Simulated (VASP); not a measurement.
# SiRu (Pm-3m) in VASP: notebook

The runs below take SiRu through single point, with r2SCAN.

All numbers are computed with VASP 6.6.1; they aren't measurements. Logs are shortened: lines on timing, memory, paths and dates and some standing lists are left out, and cuts for length are marked.

### 1 The cell of the first run

Symmetry: Pm-3m, No. 221, cubic system. Conventional cell: a = 2.897 Å, b = 2.897 Å, c = 2.897 Å, α = 90.00°, β = 90.00°, γ = 90.00°. Within 3.3 Å of Ru (site symmetry m-3m) lie 8 Si at 2.51 Å and 6 Ru at 2.90 Å. Si (site symmetry m-3m) has 8 Ru at 2.51 Å and 6 Si at 2.90 Å within 3.3 Å.

### 2 Single point, r2SCAN (volume scaled by 0.98)

Contents of POSCAR:

```
SiRu
1.0
    2.8965521778      0.0000000000      0.0000000000
    0.0000000000      2.8965521778      0.0000000000
    0.0000000000      0.0000000000      2.8965521778
Ru Si
1 1
Direct
    0.0000000000      0.0000000000      0.0000000000
    0.5000000000      0.5000000000      0.5000000000
```

Contents of INCAR.step1:

```
SYSTEM = SiRu
PREC = Accurate
ENCUT = 550
ISMEAR = -1
SIGMA = 0.05
LREAL = .False.
LASPH = .True.
NELM = 120
NBANDS = 16
GGA = PE
ALGO = Normal
EDIFF = 1E-5
LWAVE = .True.
LCHARG = .False.
GGA_COMPAT = .False.
```

Contents of INCAR.step2:

```
SYSTEM = SiRu
PREC = Accurate
ENCUT = 550
EDIFF = 1E-6
ISMEAR = -1
SIGMA = 0.05
LREAL = .False.
LASPH = .True.
NELM = 120
ALGO = Normal
ISIF = 2
LWAVE = .False.
LCHARG = .False.
METAGGA = R2SCAN
LMIXTAU = .True.
NBANDS = 16
ISTART = 1
GGA_COMPAT = .False.
```

Contents of KPOINTS:

```
Automatic mesh
0
Gamma
  9 9 9
  0 0 0
```

Potentials or basis: VASP PAW PBE potentials, release 64 (Ru_pv, Si).

On the command line:

```
$ cat potpaw_PBE.64/Ru_pv/POTCAR potpaw_PBE.64/Si/POTCAR > POTCAR
$ cp INCAR.step1 INCAR
$ mpirun -np 1 vasp_std > vasp.out
$ cp INCAR.step2 INCAR
$ mpirun -np 1 vasp_std > vasp.out
```

OUTCAR:

```text
SYSTEM = SiRu
   PREC = Accurate
   ENCUT = 550
   EDIFF = 1E-6
   ISMEAR = -1
   LREAL = .False.
   LASPH = .True.
   NELM = 120
   ISIF = 2
   METAGGA = R2SCAN
   ISTART = 1

 ion  position               nearest neighbor table
   1  0.000  0.000  0.000-   2 2.51   2 2.51   2 2.51   2 2.51   2 2.51   2 2.51   2 2.51   2 2.51

   2  0.500  0.500  0.500-   1 2.51   1 2.51   1 2.51   1 2.51   1 2.51   1 2.51   1 2.51   1 2.51

  LATTYP: Found a simple cubic cell.
 ALAT       =     2.8965521778

  Lattice vectors:

 A1 = (   2.8965521778,   0.0000000000,   0.0000000000)
 A2 = (   0.0000000000,   2.8965521778,   0.0000000000)
 A3 = (   0.0000000000,   0.0000000000,   2.8965521778)

Analysis of symmetry for initial positions (statically):
=====================================================================
 Subroutine PRICEL returns:
 Original cell was already a primitive cell.

 Routine SETGRP: Setting up the symmetry group for a
 simple cubic supercell.

 Subroutine GETGRP returns: Found 48 space group operations
 (whereof 48 operations were pure point group operations)
 out of a pool of 48 trial point group operations.

The static configuration has the point symmetry O_h .

Analysis of symmetry for dynamics (positions and initial velocities):
=====================================================================
 Subroutine PRICEL returns:
 Original cell was already a primitive cell.

 Routine SETGRP: Setting up the symmetry group for a
 simple cubic supercell.

 Subroutine GETGRP returns: Found 48 space group operations
 (whereof 48 operations were pure point group operations)
 out of a pool of 48 trial point group operations.

The dynamic configuration has the point symmetry O_h .

 Subroutine INISYM returns: Found 48 space group operations
 (whereof 48 operations are pure point group operations),
 and found     1 'primitive' translations

----------------------------------------------------------------------------------------

                                     Primitive cell

  volume of cell :      24.3021

  direct lattice vectors                    reciprocal lattice vectors
     2.896552178  0.000000000  0.000000000     0.345238041  0.000000000  0.000000000
     0.000000000  2.896552178  0.000000000     0.000000000  0.345238041  0.000000000
     0.000000000  0.000000000  2.896552178     0.000000000  0.000000000  0.345238041

  length of vectors
     2.896552178  2.896552178  2.896552178     0.345238041  0.345238041  0.345238041

  position of ions in fractional coordinates (direct lattice)
     0.000000000  0.000000000  0.000000000
     0.500000000  0.500000000  0.500000000

  ion indices of the primitive-cell ions
   primitive index   ion index
                 1           1
                 2           2

----------------------------------------------------------------------------------------

 KPOINTS: Automatic mesh

Automatic generation of k-mesh.
 Grid dimensions read from file:
 generate k-points for:    9    9    9

 Generating k-lattice:

  Cartesian coordinates                     Fractional coordinates (reciprocal lattice)
     0.038359782  0.000000000  0.000000000     0.111111111  0.000000000  0.000000000
     0.000000000  0.038359782  0.000000000     0.000000000  0.111111111  0.000000000
     0.000000000  0.000000000  0.038359782     0.000000000  0.000000000  0.111111111

  Length of vectors
     0.038359782  0.038359782  0.038359782

  Shift w.r.t. Gamma in fractional coordinates (k-lattice)
     0.000000000  0.000000000  0.000000000

 Subroutine IBZKPT returns following result:
 ===========================================

 Found     35 irreducible k-points:

 Following reciprocal coordinates:
            Coordinates               Weight
  0.000000  0.000000  0.000000      1.000000
  0.111111  0.000000  0.000000      6.000000
  0.222222  0.000000  0.000000      6.000000
  0.333333  0.000000  0.000000      6.000000
  0.444444  0.000000  0.000000      6.000000
  0.111111  0.111111  0.000000     12.000000
[... 16 lines left out ...]
  0.333333  0.333333  0.111111     24.000000
  0.444444  0.333333  0.111111     48.000000
 [... further k-points ...]
   k-points           NKPTS =     35   k-points in BZ     NKDIM =     35   number of bands    NBANDS=     16
   number of dos      NEDOS =    301   number of ions     NIONS =      2
   total plane-waves  NPLWV =  13824
   dimension x,y,z NGX =    24 NGY =   24 NGZ =   24
   dimension x,y,z NGXF=    48 NGYF=   48 NGZF=   48
   ions per type =               1   1
   NGX,Y,Z   is equivalent  to a cutoff of  13.77, 13.77, 13.77 a.u.
   NGXF,Y,Z  is equivalent  to a cutoff of  27.55, 27.55, 27.55 a.u.
 SYSTEM =  SiRu
   PREC   = accura    normal or accurate (medium, high low for compatibility)
   ISTART =      1    job   : 0-new  1-cont  2-samecut
   ICHARG =      0    charge: 1-file 2-atom 10-const
   ISPIN  =      1    spin polarized calculation?
   LNONCOLLINEAR =      F non collinear calculations
   LSORBIT =      F    spin-orbit coupling
   LASPH  =      T    aspherical Exc in radial PAW
   ENCUT  =  550.0 eV  40.42 Ry    6.36 a.u.   5.54  5.54  5.54*2*pi/ulx,y,z
   NELM   =    120;   NELMIN=  2; NELMDL=  0     # of ELM steps
   EDIFF  = 0.1E-05   stopping-criterion for ELM
   LREAL  =      F    real-space projection
   EDIFFG = 0.1E-04   stopping-criterion for IOM
   NSW    =      0    number of steps for IOM
   IBRION =     -1    ionic relax: 0-MD 1-quasi-New 2-CG
   NFREE  =      0    steps in history (QN), initial steepest desc. (CG)
   ISIF   =      2    stress and relaxation
   ISYM   =      2    0-nonsym 1-usesym 2-fastsym
   POTIM  = 0.5000    time-step for ionic-motion
   TEBEG  =    0.0;   TEEND  =   0.0 temperature during run
   PSTRESS=    0.0 pullay stress
   NELECT =      18.0000    total number of electrons
   NUPDOWN=      -1.0000    fix difference up-down
   EMIN   =  10.00;   EMAX   =-10.00  energy-range for DOS
   EFERMI =   0.00;   METHOD = LEGACY
   ISMEAR =    -1;   SIGMA  =   0.05  broadening in eV -4-tet -1-fermi 0-gaus
   EFERMI_NEDOS =   21; number of points for ismear=-14 and -15
   IALGO  =     38    algorithm
   IMIX   =      4    mixing-type and parameters
     AMIX     =   0.40;   BMIX     =  1.00
     AMIX_MAG =   1.60;   BMIX_MAG =  1.00
  volume/ion in A,a.u.               =      12.15        82.00
  Fermi-wavevector in a.u.,A,eV,Ry     =   1.481213  2.799088 29.851090  2.193993
  Thomas-Fermi vector in A             =   2.595152
   LORBIT       =      0    0 simple, 1 ext, 2 COOP (PROOUT), +10 PAW based schemes
   METAGGA = R2SCAN    functional components
   LHFCALC =     F    Hartree Fock is set to
   AEXX    =    0.0000 exact exchange contribution
   IVDW    =     0    specifies the selected vdW correction
   LEPSILON=     F    determine dielectric tensor
   LRPA    =     F    only Hartree local field effects (RPA)
 non-spin polarized calculation
  energy-cutoff  :      550.00
  volume of cell :       24.30
 maximum number of plane-waves:       739
 NGX is ok and might be reduce to    24
   NGX = 11   NGY = 11   NGZ = 11

 number of electron      18.0000001 magnetization

 Free energy of the ion-electron system (eV)
  ---------------------------------------------------
  ext. energy  EPLUGINS =         0.00000000
  ---------------------------------------------------
  free energy    TOTEN  =       -35.46723006 eV

  energy without entropy =      -35.46368278  energy(sigma->0) =      -35.46545642

 E-fermi :  13.9009     XC(G=0): -14.4923

 val. band max:       13.8262007952   @ k =   0.4444   0.4444   0.3333
 cond. band min:      14.0590805431   @ k =   0.4444   0.4444   0.4444
 fundamental gap:      0.2328797480
 Fermi energy:        13.9008628101

 k-point     1 :       0.0000    0.0000    0.0000
  band No.  band energies     occupation
      1     -30.5455      2.00000
      2     -30.5455      2.00000
      3     -30.5455      2.00000
      4      -0.3625      2.00000
      5       8.2340      2.00000
      6       8.2340      2.00000
[... 8 lines left out ...]
     15      23.6576      0.00000
     16      26.7800      0.00000

 k-point     2 :       0.1111    0.0000    0.0000
  band No.  band energies     occupation
      1     -30.5852      2.00000
      2     -30.5419      2.00000
      3     -30.5419      2.00000
      4      -0.1014      2.00000
      5       8.2388      2.00000
      6       8.3437      2.00000
[... 8 lines left out ...]
     15      24.3142      0.00000
     16      27.6321      0.00000

 k-point     3 :       0.2222    0.0000    0.0000
  band No.  band energies     occupation
      1     -30.6850      2.00000
      2     -30.5329      2.00000
      3     -30.5329      2.00000
      4       0.6551      2.00000
      5       7.9491      2.00000
      6       8.6411      2.00000
[... 8 lines left out ...]
     15      24.9888      0.00000
     16      29.5191      0.00000

 k-point     4 :       0.3333    0.0000    0.0000
  band No.  band energies     occupation
      1     -30.7969      2.00000
      2     -30.5226      2.00000
      3     -30.5226      2.00000
      4       1.8329      2.00000
      5       6.8673      2.00000
      6       9.0216      2.00000
[... 8 lines left out ...]
     15      25.2576      0.00000
     16      27.0186      0.00000
[... 324 lines left out ...]
 k-point    22 :       0.4444    0.2222    0.1111
  band No.  band energies     occupation
      1     -30.8441      2.00000
      2     -30.6440      2.00000
      3     -30.5405      2.00000
      4       3.6343      2.00000
      5       6.3047      2.00000
      6       8.7995      2.00000
[... 8 lines left out ...]
     15      24.6937      0.00000
     16      25.3691      0.00000

 k-point    23 :       0.3333    0.3333    0.1111
  band No.  band energies     occupation
      1     -30.7629      2.00000
      2     -30.7556      2.00000
      3     -30.5369      2.00000
      4       3.2997      2.00000
      5       7.3759      2.00000
      6       8.5378      2.00000
[... 8 lines left out ...]
     15      25.8419      0.00000
     16      26.7441      0.00000

 k-point    24 :       0.4444    0.3333    0.1111
  band No.  band energies     occupation
      1     -30.8283      2.00000
      2     -30.7496      2.00000
      3     -30.5299      2.00000
      4       3.7693      2.00000
      5       7.1644      2.00000
      6       8.4751      2.00000
[... 8 lines left out ...]
     15      25.5054      0.00000
     16      26.3626      0.00000

 [... further k-points ...]

------------------------ aborting loop because EDIFF is reached ----------------------------------------

  FORCE on cell =-STRESS in cart. coord.  units (eV):
  Direction    XX          YY          ZZ          XY          YZ          ZX
  --------------------------------------------------------------------------------------
  -------------------------------------------------------------------------------------
  Total        0.9662062      0.9662062      0.9662062     -0.0000000      0.0000000     -0.0000000
  in kB       63.6995440     63.6995440     63.6995440     -0.0000000      0.0000000     -0.0000000
  external PRESSURE =      63.6995440 kB  Pullay stress =       0.0000000 kB

 VOLUME and BASIS-vectors are now :
 -----------------------------------------------------------------------------
  energy-cutoff  :      550.00
  volume of cell :       24.30
      direct lattice vectors                 reciprocal lattice vectors
     2.896552178  0.000000000  0.000000000     0.345238041  0.000000000  0.000000000
     0.000000000  2.896552178  0.000000000     0.000000000  0.345238041  0.000000000
     0.000000000  0.000000000  2.896552178     0.000000000  0.000000000  0.345238041

 POSITION                                       TOTAL-FORCE (eV/Angst)
 -----------------------------------------------------------------------------------
      0.00000      0.00000      0.00000         0.000000      0.000000      0.000000
      1.44828      1.44828      1.44828         0.000000      0.000000      0.000000
 -----------------------------------------------------------------------------------
    total drift:                                0.000000      0.000000      0.000000

  FREE ENERGIE OF THE ION-ELECTRON SYSTEM (eV)
  ---------------------------------------------------
  free  energy   TOTEN  =       -35.4672300645 eV

  energy  without entropy=      -35.4636827754  energy(sigma->0) =      -35.46545642
```

Run time: 65 s. Hardware: 1 thread of AMD EPYC 7R43 (Zen 3), shared host; peak memory 0.12 GiB.

Results:

```
Free energy            : -35.4672 eV
Pressure               : 6.4 GPa
Band gap on the k mesh : zero (band 9 reaches 14.06 eV, above the bottom of band 10 at 13.82 eV)
```

Caveat: the PAW data sets were made with another functional, which shifts forces and pressure a little.

### 3 Single point, r2SCAN (volume scaled by 1.02)

Contents of POSCAR:

```
SiRu
1.0
    2.9354367128      0.0000000000      0.0000000000
    0.0000000000      2.9354367128      0.0000000000
    0.0000000000      0.0000000000      2.9354367128
Ru Si
1 1
Direct
    0.0000000000      0.0000000000      0.0000000000
    0.5000000000      0.5000000000      0.5000000000
```

Contents of INCAR.step1:

```
SYSTEM = SiRu
ALGO = Normal ; EDIFF = 1E-5
ENCUT = 550 ; GGA = PE
GGA_COMPAT = .FALSE. ; ISMEAR = -1
LASPH = .TRUE. ; LCHARG = .FALSE.
LREAL = .FALSE. ; LWAVE = .TRUE.
NBANDS = 16 ; NELM = 120
PREC = Accurate ; SIGMA = 0.05
```

Contents of INCAR.step2:

```
SYSTEM = SiRu
ALGO = Normal ; EDIFF = 1E-6
ENCUT = 550 ; GGA_COMPAT = .FALSE.
ISIF = 2 ; ISMEAR = -1
ISTART = 1 ; LASPH = .TRUE.
LCHARG = .FALSE. ; LMIXTAU = .TRUE.
LREAL = .FALSE. ; LWAVE = .FALSE.
METAGGA = R2SCAN ; NBANDS = 16
NELM = 120 ; PREC = Accurate
SIGMA = 0.05
```

Contents of KPOINTS:

```
k-points
0
G
  9 9 9
  0 0 0
```

Potentials or basis: VASP PAW PBE potentials, release 64 (Ru_pv, Si).

On the command line:

```
$ cat potpaw_PBE.64/Ru_pv/POTCAR potpaw_PBE.64/Si/POTCAR > POTCAR
$ cp INCAR.step1 INCAR
$ mpirun -np 1 vasp_std > vasp.out
$ cp INCAR.step2 INCAR
$ mpirun -np 1 vasp_std > vasp.out
```

OUTCAR:

```text
SYSTEM = SiRu
   EDIFF = 1E-6
   ENCUT = 550
   ISIF = 2
   ISMEAR = -1
   ISTART = 1
   LASPH = .TRUE.
   LREAL = .FALSE.
   METAGGA = R2SCAN
   NELM = 120
   PREC = Accurate

 ion  position               nearest neighbor table
   1  0.000  0.000  0.000-   2 2.54   2 2.54   2 2.54   2 2.54   2 2.54   2 2.54   2 2.54   2 2.54

   2  0.500  0.500  0.500-   1 2.54   1 2.54   1 2.54   1 2.54   1 2.54   1 2.54   1 2.54   1 2.54

  LATTYP: Found a simple cubic cell.
 ALAT       =     2.9354367128

  Lattice vectors:

 A1 = (   2.9354367128,   0.0000000000,   0.0000000000)
 A2 = (   0.0000000000,   2.9354367128,   0.0000000000)
 A3 = (   0.0000000000,   0.0000000000,   2.9354367128)

Analysis of symmetry for initial positions (statically):
=====================================================================
 Subroutine PRICEL returns:
 Original cell was already a primitive cell.

 Routine SETGRP: Setting up the symmetry group for a
 simple cubic supercell.

 Subroutine GETGRP returns: Found 48 space group operations
 (whereof 48 operations were pure point group operations)
 out of a pool of 48 trial point group operations.

[... 161 lines left out ...]

 E-fermi :  13.1661     XC(G=0): -14.2567

 val. band max:       13.1281509106   @ k =   0.4444   0.4444   0.3333
 cond. band min:      13.3436790382   @ k =   0.4444   0.4444   0.4444
 fundamental gap:      0.2155281276
 Fermi energy:        13.1660795115

 k-point     1 :       0.0000    0.0000    0.0000
  band No.  band energies     occupation
      1     -31.1820      2.00000
      2     -31.1820      2.00000
      3     -31.1820      2.00000
      4      -0.7073      2.00000
      5       7.8586      2.00000
      6       7.8586      2.00000
[... 433 lines left out ...]
      3     -31.1689      2.00000
      4       3.3438      2.00000
      5       6.7154      2.00000
      6       8.0039      2.00000
[... 8 lines left out ...]
     15      24.5869      0.00000
     16      25.3727      0.00000

 [... further k-points ...]

------------------------ aborting loop because EDIFF is reached ----------------------------------------

  FORCE on cell =-STRESS in cart. coord.  units (eV):
  Direction    XX          YY          ZZ          XY          YZ          ZX
  --------------------------------------------------------------------------------------
  -------------------------------------------------------------------------------------
  Total       -0.7660039     -0.7660039     -0.7660039      0.0000000     -0.0000000      0.0000000
  in kB      -48.5202942    -48.5202942    -48.5202942      0.0000000     -0.0000000      0.0000000
  external PRESSURE =     -48.5202942 kB  Pullay stress =       0.0000000 kB

 VOLUME and BASIS-vectors are now :
 -----------------------------------------------------------------------------
  energy-cutoff  :      550.00
  volume of cell :       25.29
      direct lattice vectors                 reciprocal lattice vectors
     2.935436713  0.000000000  0.000000000     0.340664813  0.000000000  0.000000000
     0.000000000  2.935436713  0.000000000     0.000000000  0.340664813  0.000000000
     0.000000000  0.000000000  2.935436713     0.000000000  0.000000000  0.340664813

 POSITION                                       TOTAL-FORCE (eV/Angst)
 -----------------------------------------------------------------------------------
      0.00000      0.00000      0.00000         0.000000      0.000000      0.000000
      1.46772      1.46772      1.46772         0.000000      0.000000      0.000000
 -----------------------------------------------------------------------------------
    total drift:                               -0.000000      0.000000      0.000000

  FREE ENERGIE OF THE ION-ELECTRON SYSTEM (eV)
  ---------------------------------------------------
  free  energy   TOTEN  =       -35.4711407963 eV

  energy  without entropy=      -35.4682526597  energy(sigma->0) =      -35.46969673
```

OSZICAR.step1:

```text
N       E                     dE             d eps       ncg     rms          rms(c)
DAV:   1     0.125460109305E+03    0.12546E+03   -0.10294E+04  1120   0.116E+03
DAV:   2    -0.143842950195E+02   -0.13984E+03   -0.13434E+03  1280   0.313E+02
DAV:   3    -0.166093638431E+02   -0.22251E+01   -0.22184E+01  1408   0.405E+01
DAV:   4    -0.166189561745E+02   -0.95923E-02   -0.95868E-02  1320   0.299E+00
DAV:   5    -0.166190466455E+02   -0.90471E-04   -0.90462E-04  1488   0.263E-01    0.161E+01
DAV:   6    -0.160360765476E+02    0.58297E+00   -0.29019E+00  1248   0.180E+01    0.401E+00
DAV:   7    -0.159251895845E+02    0.11089E+00   -0.44606E-01  1160   0.637E+00    0.373E+00
DAV:   8    -0.159036713886E+02    0.21518E-01   -0.51183E-02  1256   0.200E+00    0.335E-01
DAV:   9    -0.159035758658E+02    0.95523E-04   -0.59548E-04  1440   0.237E-01    0.241E-01
DAV:  10    -0.159035727240E+02    0.31418E-05   -0.19803E-04  1184   0.156E-01    0.165E-02
DAV:  11    -0.159035640880E+02    0.86361E-05   -0.15056E-05   840   0.448E-02
   1 F= -.15903564E+02 E0= -.15902006E+02  d E =-.311640E-02
```

It took 70 s on 1 thread of AMD EPYC 7R43 (Zen 3), shared host; peak memory 0.11 GiB.

Results:

- Free energy: -35.4711 eV
- Pressure: -4.9 GPa
- Band gap on the k mesh: zero (band 9 reaches 13.34 eV, above the bottom of band 10 at 12.98 eV)

Caveat: the PAW data sets were made with another functional, which shifts forces and pressure a little.
